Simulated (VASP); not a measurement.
# Eu (Fm-3m) in VASP: notebook, part 2 of 2

VASP 6.6.1. Earlier steps stand in the parts before.

## 3. Relaxation of cell and atoms, PBE, collinear spin, ferromagnetic start

This run uses another cell than the first one, of 42.24 Å³/atom.

Input file INCAR:

```
PREC = Accurate ; ENCUT = 600
EDIFF = 1E-7 ; ISMEAR = -1
SIGMA = 0.08 ; LREAL = False
LASPH = True ; NELM = 150
ALGO = Normal ; ISIF = 3
LWAVE = False ; LCHARG = False
ISPIN = 2 ; MAGMOM = 7
LORBIT = 11 ; LMAXMIX = 6
GGA = PE ; IBRION = 2
NSW = 60 ; EDIFFG = -0.005
```

Input file KPOINTS:

```
regular mesh
0
Gamma
  12 12 12
```

Input file POSCAR:

```
Eu
1.0
    0.0000000000      2.7642129177      2.7642129177
    2.7642129177      0.0000000000      2.7642129177
    2.7642129177      2.7642129177      0.0000000000
Eu
1
Direct
    0.0000000000      0.0000000000      0.0000000000
```

Potentials or basis: VASP PAW PBE potentials, release 64 (Eu).

On the command line:

```
> cat potpaw_PBE.64/Eu/POTCAR > POTCAR
> mpirun -np 1 vasp_std > vasp.out
```

OUTCAR:

```text
PREC = Accurate
   ENCUT = 600
   EDIFF = 1E-7
   ISMEAR = -1
   LREAL = False
   LASPH = True
   NELM = 150
   ISIF = 3
   ISPIN = 2
   LORBIT = 11
   GGA = PE
   IBRION = 2
   NSW = 60
   EDIFFG = -0.005

 ion  position               nearest neighbor table
   1  0.000  0.000  0.000-

  LATTYP: Found a face centered cubic cell.
 ALAT       =     5.5284258354

  Lattice vectors:

 A1 = (   0.0000000000,   2.7642129177,   2.7642129177)
 A2 = (   2.7642129177,   0.0000000000,   2.7642129177)
 A3 = (   2.7642129177,   2.7642129177,   0.0000000000)

Analysis of symmetry for initial positions (statically):
=====================================================================
 Subroutine PRICEL returns:
 Original cell was already a primitive cell.

 Routine SETGRP: Setting up the symmetry group for a
 face centered cubic supercell.

 Subroutine GETGRP returns: Found 48 space group operations
 (whereof 48 operations were pure point group operations)
 out of a pool of 48 trial point group operations.

The static configuration has the point symmetry O_h .

Analysis of symmetry for dynamics (positions and initial velocities):
=====================================================================
 Subroutine PRICEL returns:
 Original cell was already a primitive cell.

 Routine SETGRP: Setting up the symmetry group for a
 face centered cubic supercell.

[... 172 lines left out ...]
  Total       -0.1123907     -0.1123907     -0.1123907     -0.0000000     -0.0000000     -0.0000000
  in kB       -4.2628132     -4.2628132     -4.2628132     -0.0000000     -0.0000000     -0.0000000
  external PRESSURE =      -4.2628132 kB  Pullay stress =       0.0000000 kB
[... 92 lines left out ...]
--------------------------------------- Ionic step        4  -------------------------------------------

 number of electron      17.0000003 magnetization       7.4883655

 Free energy of the ion-electron system (eV)
  ---------------------------------------------------
  ext. energy  EPLUGINS =         0.00000000
  ---------------------------------------------------
  free energy    TOTEN  =       -11.48273651 eV

  energy without entropy =      -11.43919895  energy(sigma->0) =      -11.46096773

 E-fermi :   2.1477     XC(G=0):  -8.9189

 val. band max:        2.1302798287   @ k =   0.3333   0.3333   0.0000
 cond. band min:       2.1767282089   @ k =  -0.4167   0.3333   0.0000
 fundamental gap:      0.0464483803
 Fermi energy:         2.1476788056

 spin component 1

 k-point     1 :       0.0000    0.0000    0.0000
  band No.  band energies     occupation
      1     -39.4531      1.00000
      2     -17.9856      1.00000
      3     -17.9856      1.00000
      4     -17.9856      1.00000
      5      -2.3040      1.00000
      6       1.5327      0.99954
[... 435 lines left out ...]
      5       0.7682      1.00000
      6       1.5373      0.99951
[... 8 lines left out ...]
     15       4.3094      0.00000
     16       6.9799      0.00000

 [... further k-points ...]

 spin component 2

 k-point     1 :       0.0000    0.0000    0.0000
  band No.  band energies     occupation
      1     -36.3023      1.00000
      2     -15.6164      1.00000
      3     -15.6164      1.00000
      4     -15.6164      1.00000
      5      -1.3147      1.00000
      6       5.1130      0.00000
[... 475 lines left out ...]
  FREE ENERGIE OF THE ION-ELECTRON SYSTEM (eV)
  ---------------------------------------------------
  free  energy   TOTEN  =       -11.4827365113 eV

  energy  without entropy=      -11.4391989455  energy(sigma->0) =      -11.46096773

 reached required accuracy - stopping structural energy minimisation

 total charge

# of ion       s       p       d       f       tot
--------------------------------------------------
    1        2.085   5.704   0.329   6.617  14.736

 magnetization (x)

# of ion       s       p       d       f       tot
--------------------------------------------------
    1        0.000  -0.086   0.192   6.615   6.721
```

OSZICAR:

```text
N       E                     dE             d eps       ncg     rms          rms(c)
DAV:   1     0.110812245435E+03    0.11081E+03   -0.73471E+03  5288   0.521E+03
DAV:   2     0.783892782584E+01   -0.10297E+03   -0.91044E+02  6280   0.282E+02
DAV:   3    -0.765420122025E+01   -0.15493E+02   -0.15292E+02  7048   0.111E+02
[... 66 lines left out ...]
DAV:   7    -0.114827359936E+02    0.43487E-06   -0.72449E-07  7864   0.628E-03    0.377E-02
DAV:   8    -0.114827362022E+02   -0.20861E-06   -0.59223E-08  3672   0.532E-03    0.345E-02
DAV:   9    -0.114827362932E+02   -0.91022E-07   -0.96798E-06  8168   0.306E-02    0.182E-02
DAV:  10    -0.114827364464E+02   -0.15320E-06   -0.65890E-06  8280   0.121E-02    0.846E-03
DAV:  11    -0.114827365113E+02   -0.64849E-07   -0.17109E-07  4440   0.685E-03
   4 F= -.11482737E+02 E0= -.11460968E+02  d E =-.177249E-02  mag=     7.4883
```

Run time: 7.5 min. Hardware: 1 thread of Intel Xeon Platinum 8559C (Emerald Rapids), shared host; peak memory 0.29 GiB.

What came out:

```
Free energy                                           : -11.4827 eV
Relaxed volume                                        : 40.98 Å³/atom
Relaxed cell                                          : a = 3.870 Å, b = 3.870 Å, c = 3.870 Å, α = 60.00°, β = 60.00°, γ = 60.00°
Space group after relaxing (to 0.1 Å)                 : Fm-3m (No. 225)
Energy gained by relaxing                             : 1.8 meV/atom
Ionic steps                                           : 4
Pressure after relaxing                               : 0.0 GPa
Net moment                                            : 7.49 μB per cell
Site moments                                          : Eu +6.72 μB
Valence electrons inside the program's atomic spheres : Eu 14.74
```

The path:
| step | energy change (eV) | largest force (eV/Å) | pressure (GPa) | volume (Å³) |
| --- | --- | --- | --- | --- |
| 1 | 0.0000 | 0.0000 | -0.43 | 42.24 |
| 2 | -0.0014 | 0.0000 | -0.21 | 41.56 |
| 3 | -0.0018 | 0.0000 | -0.02 | 41.05 |
| 4 | -0.0018 | 0.0000 | 0.00 | 40.98 |

Final structure:
```
Eu
1.0
     0.00000    2.73652    2.73652
     2.73652    0.00000    2.73652
     2.73652    2.73652    0.00000
Eu
1
Direct
  0.00000 0.00000 0.00000
```

Caveat: spin-orbit coupling is left out, which moves the levels of the heavy elements; semilocal functionals describe open f shells poorly, which spoils levels, moments and volumes. The state reached can hang on the start; a lower one may exist.
